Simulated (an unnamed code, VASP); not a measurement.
# In7GaP8 in VASP and in the unnamed code

```
Ga In P
1.0
     0.00000    5.95979   -5.95979
     5.95979    5.95979    0.00000
     5.95979    0.00000   -5.95979
Ga In P
1 7 8
Direct
  0.50000 0.50000 0.00000
  0.49983 0.00017 0.99983
  0.00017 0.49983 0.99983
  0.00017 0.00017 0.99983
  0.49983 0.49983 0.50017
  0.49983 0.00017 0.50017
  0.00017 0.49983 0.50017
  0.00000 0.00000 0.50000
  0.38008 0.38008 0.35975
  0.37479 0.87507 0.37507
  0.87507 0.37479 0.37507
  0.87507 0.87507 0.37507
  0.38008 0.38008 0.88008
  0.38008 0.85975 0.88008
  0.85975 0.38008 0.88008
  0.87507 0.87507 0.87479
```

Alike in both runs: functional PBE; k mesh 4 × 4 × 4; occupations gaussian, width 0.02 eV; no spin polarisation.

The unnamed code relaxed the structure, and its values are those at the end. VASP's run is a single point on that final structure, the one shown.

|  | VASP | unnamed code |
| --- | --- | --- |
| version | VASP 6.6.1 | unnamed code |
| potentials or method | VASP PAW PBE potentials, release 64 (Ga_d, In_d, P) | scalar-relativistic, plane waves, PAW |
| plane-wave cutoff (eV) | 520 | 420 |
| valence electrons in the cell | 144 | 144 |

VASP gave:

```
gap on the k mesh at the Fermi level (eV) : 0.29
least direct gap on the mesh (eV)         : 0.29
rms of the force components (eV/Å)        : 0.004
```

Q: Estimate the unnamed code's values.

A: gap on the k mesh at the Fermi level (eV): 0.30; least direct gap on the mesh (eV): 0.30; rms of the force components (eV/Å): 0.003.

Time and hardware:

- unnamed code: 71 s of wall time on 4 threads of an Arm Neoverse N1, started by `dft run input.yaml --threads 4 --pin off --max-ram 8192MiB --backend cpu --events-out ev --progress --plain --runs-dir out`.

Each run was timed once on a host shared with other jobs, which can slow it. The unnamed code's time covers its whole relaxation, of 5 steps. The unnamed code was a development build.
